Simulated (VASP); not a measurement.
# Al (P6/mmm) in VASP: further runs

Al is run at these levels: PBE, r2SCAN; tasks: single point, relaxation of cell and atoms.

Everything below comes from runs of VASP 6.6.1. Logs are shortened: lines on timing, memory, paths and dates and some standing lists are left out, and cuts for length are marked.

## 1. The cell of the first run

Symmetry: P6/mmm, No. 191, hexagonal system. Conventional cell: a = 4.636 Å, b = 4.636 Å, c = 2.808 Å, α = 90.00°, β = 90.00°, γ = 120.00°. Al (site symmetry -6m2) has 5 Al at 2.68 to 2.81 Å within 3.5 Å.

This isn't the form of Al at room conditions, which is fcc.

## 2. Single point, PBE

The input, INCAR:

```
SYSTEM = Al
ALGO = Normal
EDIFF = 1E-6
ENCUT = 500
GGA = PE
GGA_COMPAT = .False.
ISIF = 2
ISMEAR = -1
LASPH = .True.
LCHARG = .True.
LELF = .True.
LREAL = .False.
LVHAR = .True.
LWAVE = .False.
NBANDS = 10
NELM = 120
PREC = Accurate
SIGMA = 0.05
```

The input, KPOINTS:

```
k-points
0
Gamma
  7 7 10
  0 0 0
```

The input, POSCAR:

```
Al
1.0
    4.6359042081      0.0000000000      0.0000000000
   -2.3179572021      4.0148070573      0.0000000000
    0.0000000000      0.0000000000      2.8079423401
Al
2
Direct
    0.3333300000      0.6666700000      0.5000000000
    0.6666700000      0.3333300000      0.5000000000
```

Potentials or basis: VASP PAW PBE potentials, release 64 (Al).

On the command line:

```bash
$ cat potpaw_PBE.64/Al/POTCAR > POTCAR
$ mpirun -np 1 vasp_std > vasp.out
```

OUTCAR:

```text
SYSTEM = Al
   EDIFF = 1E-6
   ENCUT = 500
   GGA = PE
   ISIF = 2
   ISMEAR = -1
   LASPH = .True.
   LREAL = .False.
   NELM = 120
   PREC = Accurate

 ion  position               nearest neighbor table
   1  0.333  0.667  0.500-   2 2.68   2 2.68   2 2.68
   2  0.667  0.333  0.500-   1 2.68   1 2.68   1 2.68

  LATTYP: Found a hexagonal cell.
 ALAT       =     4.6359042081
 C/A-ratio  =     0.6056946421

  Lattice vectors:

 A1 = (   4.6359042081,   0.0000000000,   0.0000000000)
 A2 = (  -2.3179572021,   4.0148070573,   0.0000000000)
 A3 = (   0.0000000000,   0.0000000000,   2.8079423401)

Analysis of symmetry for initial positions (statically):
=====================================================================
 Subroutine PRICEL returns:
 Original cell was already a primitive cell.

 Routine SETGRP: Setting up the symmetry group for a
 hexagonal supercell.

 Subroutine GETGRP returns: Found  8 space group operations
 (whereof  8 operations were pure point group operations)
 out of a pool of 24 trial point group operations.

The static configuration has the point symmetry D_2h.

Analysis of symmetry for dynamics (positions and initial velocities):
=====================================================================
 Subroutine PRICEL returns:
 Original cell was already a primitive cell.

 Routine SETGRP: Setting up the symmetry group for a
 hexagonal supercell.

 Subroutine GETGRP returns: Found  8 space group operations
 (whereof  8 operations were pure point group operations)
 out of a pool of 24 trial point group operations.

The dynamic configuration has the point symmetry D_2h.

 Subroutine INISYM returns: Found  8 space group operations
 (whereof  8 operations are pure point group operations),
 and found     1 'primitive' translations

----------------------------------------------------------------------------------------

                                     Primitive cell

  volume of cell :      52.2622

  direct lattice vectors                    reciprocal lattice vectors
     4.635904208  0.000000000  0.000000000     0.215707649  0.124539260  0.000000000
    -2.317957202  4.014807057  0.000000000     0.000000000  0.249077972  0.000000000
     0.000000000  0.000000000  2.807942340     0.000000000  0.000000000  0.356132669

  length of vectors
     4.635904208  4.635903504  2.807942340     0.249077934  0.249077972  0.356132669

  position of ions in fractional coordinates (direct lattice)
     0.333330000  0.666670000  0.500000000
     0.666670000  0.333330000  0.500000000

  ion indices of the primitive-cell ions
   primitive index   ion index
                 1           1
                 2           2

----------------------------------------------------------------------------------------

 KPOINTS: k-points

Automatic generation of k-mesh.
 Grid dimensions read from file:
 generate k-points for:    7    7   10

 Generating k-lattice:

  Cartesian coordinates                     Fractional coordinates (reciprocal lattice)
     0.030815378  0.017791323  0.000000000     0.142857143  0.000000000  0.000000000
     0.000000000  0.035582567  0.000000000     0.000000000  0.142857143  0.000000000
     0.000000000  0.000000000  0.035613267     0.000000000  0.000000000  0.100000000

  Length of vectors
     0.035582562  0.035582567  0.035613267

  Shift w.r.t. Gamma in fractional coordinates (k-lattice)
     0.000000000  0.000000000  0.000000000

 Subroutine IBZKPT returns following result:
 ===========================================

 Found     96 irreducible k-points:

 Following reciprocal coordinates:
            Coordinates               Weight
  0.000000  0.000000  0.000000      1.000000
  0.142857 -0.000000  0.000000      4.000000
 -0.142857  0.142857  0.000000      2.000000
  0.285714  0.000000  0.000000      4.000000
 -0.285714  0.285714  0.000000      2.000000
  0.428571 -0.000000  0.000000      4.000000
[... 16 lines left out ...]
 -0.428571  0.428571  0.100000      4.000000
  0.142857  0.142857  0.100000      4.000000
 [... further k-points ...]
   k-points           NKPTS =     96   k-points in BZ     NKDIM =     96   number of bands    NBANDS=     10
   number of dos      NEDOS =    301   number of ions     NIONS =      2
   total plane-waves  NPLWV =  25920
   dimension x,y,z NGX =    36 NGY =   36 NGZ =   20
   dimension x,y,z NGXF=    72 NGYF=   72 NGZF=   40
   ions per type =               2
   NGX,Y,Z   is equivalent  to a cutoff of  12.91, 12.91, 11.84 a.u.
   NGXF,Y,Z  is equivalent  to a cutoff of  25.82, 25.82, 23.68 a.u.
 SYSTEM =  Al
   PREC   = accura    normal or accurate (medium, high low for compatibility)
   ISTART =      0    job   : 0-new  1-cont  2-samecut
   ICHARG =      2    charge: 1-file 2-atom 10-const
   ISPIN  =      1    spin polarized calculation?
   LNONCOLLINEAR =      F non collinear calculations
   LSORBIT =      F    spin-orbit coupling
   LASPH  =      T    aspherical Exc in radial PAW
   ENCUT  =  500.0 eV  36.75 Ry    6.06 a.u.   8.45  8.45  5.12*2*pi/ulx,y,z
   NELM   =    120;   NELMIN=  2; NELMDL= -5     # of ELM steps
   EDIFF  = 0.1E-05   stopping-criterion for ELM
   LREAL  =      F    real-space projection
[... 7 lines left out ...]
   TEBEG  =    0.0;   TEEND  =   0.0 temperature during run
   PSTRESS=    0.0 pullay stress
   NELECT =       6.0000    total number of electrons
   NUPDOWN=      -1.0000    fix difference up-down
   EMIN   =  10.00;   EMAX   =-10.00  energy-range for DOS
   EFERMI =   0.00;   METHOD = LEGACY
   ISMEAR =    -1;   SIGMA  =   0.05  broadening in eV -4-tet -1-fermi 0-gaus
   EFERMI_NEDOS =   21; number of points for ismear=-14 and -15
   IALGO  =     38    algorithm
   IMIX   =      4    mixing-type and parameters
     AMIX     =   0.40;   BMIX     =  1.00
     AMIX_MAG =   1.60;   BMIX_MAG =  1.00
  volume/ion in A,a.u.               =      26.13       176.34
  Fermi-wavevector in a.u.,A,eV,Ry     =   0.795664  1.503586  8.613583  0.633081
  Thomas-Fermi vector in A             =   1.902036
   LORBIT       =      0    0 simple, 1 ext, 2 COOP (PROOUT), +10 PAW based schemes
   GGA     = PE    functional components
   LHFCALC =     F    Hartree Fock is set to
   AEXX    =    0.0000 exact exchange contribution
   IVDW    =     0    specifies the selected vdW correction
   LEPSILON=     F    determine dielectric tensor
   LRPA    =     F    only Hartree local field effects (RPA)
 non-spin polarized calculation
  energy-cutoff  :      500.00
  volume of cell :       52.26
 maximum number of plane-waves:      1354
 NGX is ok and might be reduce to    36

 number of electron       6.0000000 magnetization

 Free energy of the ion-electron system (eV)
  ---------------------------------------------------
  ext. energy  EPLUGINS =         0.00000000
  ---------------------------------------------------
  free energy    TOTEN  =        -6.49388657 eV

  energy without entropy =       -6.48853936  energy(sigma->0) =       -6.49121296

 E-fermi :   3.5201     XC(G=0):  -8.2720

 val. band max:        3.5142466660   @ k =   0.0000   0.0000   0.2000
 cond. band min:       3.5815933950   @ k =   0.4286   0.4286   0.4000
 fundamental gap:      0.0673467289
 Fermi energy:         3.5201139316

 k-point     1 :       0.0000    0.0000    0.0000
  band No.  band energies     occupation
      1      -4.9543      2.00000
      2       2.7334      2.00000
      3       2.7336      2.00000
      4       2.8079      2.00000
      5       5.7702      0.00000
      6       5.7704      0.00000
      7       8.9805      0.00000
      8      12.3811      0.00000
      9      13.1476      0.00000
     10      18.2188      0.00000

 k-point     2 :       0.1429   -0.0000    0.0000
  band No.  band energies     occupation
      1      -4.7905      2.00000
      2       1.0171      2.00000
      3       2.4593      2.00000
      4       4.1426      0.00001
      5       5.8357      0.00000
      6       6.3894      0.00000
      7       9.9229      0.00000
      8      12.5164      0.00000
      9      13.1843      0.00000
     10      17.2652      0.00000

 k-point     3 :      -0.1429    0.1429    0.0000
  band No.  band energies     occupation
      1      -4.7905      2.00000
      2       1.0172      2.00000
      3       2.4592      2.00000
      4       4.1426      0.00001
      5       5.8356      0.00000
      6       6.3895      0.00000
      7       9.9229      0.00000
      8      12.5164      0.00000
      9      13.1843      0.00000
     10      17.2653      0.00000

 k-point     4 :       0.2857    0.0000    0.0000
  band No.  band energies     occupation
      1      -4.3142      2.00000
      2      -0.6009      2.00000
      3       2.0192      2.00000
      4       4.0424      0.00006
      5       7.3316      0.00000
      6       7.8609      0.00000
      7      11.8508      0.00000
      8      12.9074      0.00000
      9      13.1076      0.00000
     10      14.9449      0.00000

 k-point     5 :      -0.2857    0.2857    0.0000
  band No.  band energies     occupation
      1      -4.3142      2.00000
      2      -0.6008      2.00000
      3       2.0191      2.00000
      4       4.0423      0.00006
      5       7.3317      0.00000
      6       7.8610      0.00000
      7      11.8508      0.00000
      8      12.9074      0.00000
      9      13.1077      0.00000
     10      14.9450      0.00000

 k-point     6 :       0.4286   -0.0000    0.0000
  band No.  band energies     occupation
      1      -3.6403      2.00000
      2      -1.8652      2.00000
      3       1.7537      2.00000
      4       3.7457      0.02170
      5       9.3738      0.00000
      6       9.8228      0.00000
      7      11.4552      0.00000
      8      12.2544      0.00000
      9      13.4475      0.00000
     10      14.4735      0.00000
[... 183 lines left out ...]
 k-point    21 :      -0.2857    0.2857    0.1000
  band No.  band energies     occupation
      1      -4.1295      2.00000
      2      -0.4209      2.00000
      3       2.1857      2.00000
      4       4.2133      0.00000
      5       7.4474      0.00000
      6       8.0291      0.00000
      7       9.8620      0.00000
      8      12.6291      0.00000
      9      13.8859      0.00000
     10      14.9016      0.00000

 k-point    22 :       0.4286   -0.0000    0.1000
  band No.  band energies     occupation
      1      -3.4560      2.00000
      2      -1.6837      2.00000
      3       1.9209      2.00000
      4       3.9192      0.00068
      5       9.2395      0.00000
      6       9.9878      0.00000
      7      10.3895      0.00000
      8      12.4137      0.00000
      9      12.5850      0.00000
     10      13.2469      0.00000

 k-point    23 :      -0.4286    0.4286    0.1000
  band No.  band energies     occupation
      1      -3.4561      2.00000
      2      -1.6835      2.00000
      3       1.9208      2.00000
      4       3.9191      0.00068
      5       9.2395      0.00000
      6       9.9878      0.00000
      7      10.3895      0.00000
      8      12.4137      0.00000
      9      12.5848      0.00000
     10      13.2471      0.00000

 k-point    24 :       0.1429    0.1429    0.1000
  band No.  band energies     occupation
      1      -4.2840      2.00000
      2       0.0458      2.00000
      3       2.0092      2.00000
      4       5.1335      0.00000
      5       5.9044      0.00000
      6       8.0659      0.00000
      7       9.6873      0.00000
      8      12.0236      0.00000
      9      14.2869      0.00000
     10      14.8232      0.00000

 [... further k-points ...]

------------------------ aborting loop because EDIFF is reached ----------------------------------------

  FORCE on cell =-STRESS in cart. coord.  units (eV):
  Direction    XX          YY          ZZ          XY          YZ          ZX
  --------------------------------------------------------------------------------------
  -------------------------------------------------------------------------------------
  Total       -0.6901118     -0.6898009     -0.9079551      0.0002690      0.0000000      0.0000000
  in kB      -21.1564466    -21.1469141    -27.8347714      0.0082480      0.0000000      0.0000000
  external PRESSURE =     -23.3793774 kB  Pullay stress =       0.0000000 kB

 VOLUME and BASIS-vectors are now :
 -----------------------------------------------------------------------------
  energy-cutoff  :      500.00
  volume of cell :       52.26
      direct lattice vectors                 reciprocal lattice vectors
     4.635904208  0.000000000  0.000000000     0.215707649  0.124539260  0.000000000
    -2.317957202  4.014807057  0.000000000     0.000000000  0.249077972  0.000000000
     0.000000000  0.000000000  2.807942340     0.000000000  0.000000000  0.356132669

 POSITION                                       TOTAL-FORCE (eV/Angst)
 -----------------------------------------------------------------------------------
     -0.00003      2.67655      1.40397         0.000240     -0.000139     -0.000000
      2.31797      1.33826      1.40397        -0.000240      0.000139      0.000000
 -----------------------------------------------------------------------------------
    total drift:                               -0.000000      0.000000     -0.000000

  FREE ENERGIE OF THE ION-ELECTRON SYSTEM (eV)
  ---------------------------------------------------
  free  energy   TOTEN  =        -6.4938865705 eV

  energy  without entropy=       -6.4885393556  energy(sigma->0) =       -6.49121296
```

It took 23 s on 1 thread of Intel Xeon 8481C, shared host; peak memory 0.18 GiB.

What came out:

| Quantity | Value |
| --- | --- |
| Free energy | -6.4939 eV |
| Pressure | -2.3 GPa |
| Band gap on the k mesh | zero (bands 3 and 4 overlap by 3.12 eV) |

Levels at points of the mesh, in eV from the Fermi level:
```csv
k point,band 1,band 2,band 3,band 4,band 5,band 6,band 7,band 8
"(0.00, 0.00, 0.00)",-8.47,-0.79,-0.79,-0.71,2.25,2.25,5.46,8.86
"(0.00, 0.00, 0.50)",-4.41,-3.32,2.24,2.24,2.55,5.38,5.38,5.43
```

## 3. Single point, PBE

This run uses another cell than the first one, of 25.14 Å³/atom.

The input, INCAR:

```
  PREC = Accurate
  ENCUT = 500
  EDIFF = 1E-6
  ISMEAR = -1
  SIGMA = 0.05
  LREAL = False
  LASPH = True
  NELM = 120
  ALGO = Normal
  ISIF = 2
  LWAVE = False
  LCHARG = False
  GGA = PE
  NBANDS = 10
  GGA_COMPAT = False
```

The input, KPOINTS:

```
regular mesh
0
Gamma
  7 7 10
```

The input, POSCAR:

```
Al
1.0
    4.5768416722      0.0000000000      0.0000000000
   -2.2884258692      3.9636574487      0.0000000000
    0.0000000000      0.0000000000      2.7721684785
Al
2
Direct
    0.3333300000      0.6666700000      0.5000000000
    0.6666700000      0.3333300000      0.5000000000
```

Potentials or basis: VASP PAW PBE potentials, release 64 (Al).

On the command line:

```bash
$ cat potpaw_PBE.64/Al/POTCAR > POTCAR
$ mpirun -np 1 vasp_std > vasp.out
```

OUTCAR:

```text
PREC = Accurate
   ENCUT = 500
   EDIFF = 1E-6
   ISMEAR = -1
   LREAL = False
   LASPH = True
   NELM = 120
   ISIF = 2
   GGA = PE

 ion  position               nearest neighbor table
   1  0.333  0.667  0.500-   2 2.64   2 2.64   2 2.64
   2  0.667  0.333  0.500-   1 2.64   1 2.64   1 2.64

  LATTYP: Found a hexagonal cell.
 ALAT       =     4.5768416722
 C/A-ratio  =     0.6056946421

  Lattice vectors:

[... 495 lines left out ...]
     10      15.3618      0.00000

 [... further k-points ...]

------------------------ aborting loop because EDIFF is reached ----------------------------------------

  FORCE on cell =-STRESS in cart. coord.  units (eV):
  Direction    XX          YY          ZZ          XY          YZ          ZX
  --------------------------------------------------------------------------------------
  -------------------------------------------------------------------------------------
  Total       -0.2206978     -0.2203486     -0.4126317      0.0003023      0.0000000      0.0000000
  in kB       -7.0311603     -7.0200355    -13.1459361      0.0096319      0.0000000      0.0000000
  external PRESSURE =      -9.0657106 kB  Pullay stress =       0.0000000 kB

 VOLUME and BASIS-vectors are now :
 -----------------------------------------------------------------------------
  energy-cutoff  :      500.00
  volume of cell :       50.29
      direct lattice vectors                 reciprocal lattice vectors
     4.576841672  0.000000000  0.000000000     0.218491281  0.126146395  0.000000000
    -2.288425869  3.963657449  0.000000000     0.000000000  0.252292236  0.000000000
     0.000000000  0.000000000  2.772168478     0.000000000  0.000000000  0.360728436

 POSITION                                       TOTAL-FORCE (eV/Angst)
 -----------------------------------------------------------------------------------
     -0.00003      2.64245      1.38608         0.000266     -0.000153      0.000000
      2.28844      1.32121      1.38608        -0.000266      0.000153     -0.000000
 -----------------------------------------------------------------------------------
    total drift:                               -0.000000      0.000000     -0.000000

  FREE ENERGIE OF THE ION-ELECTRON SYSTEM (eV)
  ---------------------------------------------------
  free  energy   TOTEN  =        -6.5141756795 eV

  energy  without entropy=       -6.5089461261  energy(sigma->0) =       -6.51156090
```

Wall time 16 s (1 thread of Intel Xeon 8481C, shared host); peak memory 0.18 GiB.

Results:

| Property | Result |
| --- | --- |
| Free energy | -6.5142 eV |
| Pressure | -0.9 GPa |
| Band gap on the k mesh | zero (bands 3 and 4 overlap by 3.26 eV) |

## 4. Relaxation of cell and atoms, r2SCAN, target pressure 10 GPa, at which the enthalpy is minimised

This run uses another cell than the first one, of 24.65 Å³/atom.

The input, POSCAR:

```
Al
1.0
    4.5467300000      0.0000000000      0.0000000000
   -2.2733700000      3.9375800000      0.0000000000
    0.0000000000      0.0000000000      2.7539300000
Al
2
Direct
    0.3333300000      0.6666700000      0.5000000000
    0.6666700000      0.3333300000      0.5000000000
```

The input, INCAR.step1:

```
SYSTEM = Al
ALGO = Normal ; EDIFF = 1E-4
ENCUT = 600 ; GGA = PE
ISMEAR = -1 ; LASPH = .TRUE.
LCHARG = .FALSE. ; LREAL = .FALSE.
LWAVE = .TRUE. ; NELM = 60
PREC = Accurate ; SIGMA = 0.05
```

The input, INCAR.step2:

```
SYSTEM = Al
ALGO = Normal ; EDIFF = 1E-6
EDIFFG = -0.01 ; ENCUT = 600
IBRION = 2 ; ISIF = 3
ISMEAR = -1 ; ISTART = 1
LASPH = .TRUE. ; LCHARG = .FALSE.
LMIXTAU = .TRUE. ; LREAL = .FALSE.
LWAVE = .FALSE. ; METAGGA = R2SCAN
NELM = 60 ; NSW = 60
PREC = Accurate ; PSTRESS = 100.0
SIGMA = 0.05
```

The input, KPOINTS:

```
k-points
0
G
  7 7 10
  0 0 0
```

On the command line:

```bash
$ cat potpaw_PBE.64/Al/POTCAR > POTCAR
$ cp INCAR.step1 INCAR
$ mpirun -np 1 vasp_std > vasp.out
$ cp INCAR.step2 INCAR
$ mpirun -np 1 vasp_std > vasp.out
```

It took 9.6 min on 1 thread of Oxide Virtual Turin-like, shared host; peak memory 0.16 GiB.

The run converged. Its results:

```
Free energy                                                : -12.2103 eV
Relaxed volume                                             : 20.73 Å³/atom
Relaxed cell                                               : a = 4.295 Å, b = 4.295 Å, c = 2.595 Å, α = 90.00°, β = 90.00°, γ = 120.00°
Space group after relaxing (to 0.1 Å)                      : P6/mmm (No. 191)
Energy change on relaxing (the run minimises the enthalpy) : +90.8 meV/atom
Ionic steps                                                : 6
Pressure after relaxing                                    : 10.0 GPa
Band gap on the k mesh                                     : zero (bands 3 and 4 overlap by 4.28 eV)
```

The path:
```csv
step,energy change (eV),largest force (eV/Å),pressure (GPa),volume (Å³)
1,0.0000,0.0003,-1.04,49.30
2,0.4693,0.0000,18.28,38.15
3,0.1802,0.0002,9.97,41.48
4,0.1895,0.0002,10.28,41.33
5,0.1767,0.0000,9.87,41.53
6,0.1816,0.0000,10.03,41.45
```

Final structure:
```xyz
2
Lattice="4.2946 0.0000 0.0000 -2.1473 3.7192 0.0000 0.0000 0.0000 2.5953" Properties=species:S:1:pos:R:3 pbc="T T T"
Al    0.0000    2.4795    1.2977
Al    2.1473    1.2398    1.2977
```

Levels at points of the mesh, in eV from the Fermi level:
```tsv
k point	band 1	band 2	band 3	band 4	band 5	band 6	band 7
(0.00, 0.00, 0.00)	-10.25	-1.15	-1.15	0.26	2.26	2.26	6.07
(0.00, 0.00, 0.50)	-4.70	-4.47	3.02	3.02	3.46	5.62	5.62
```

Caveat: the cell is relaxed towards a set pressure, so the run minimises the enthalpy, not the energy; the volume moved by over 15 % at a fixed basis, so the end points are rough; the PAW data sets were made with another functional, which shifts forces and pressure a little.

[end of part 1 of 2]

The gap in the log of VASP goes by the Fermi energy; the results here count the filled bands.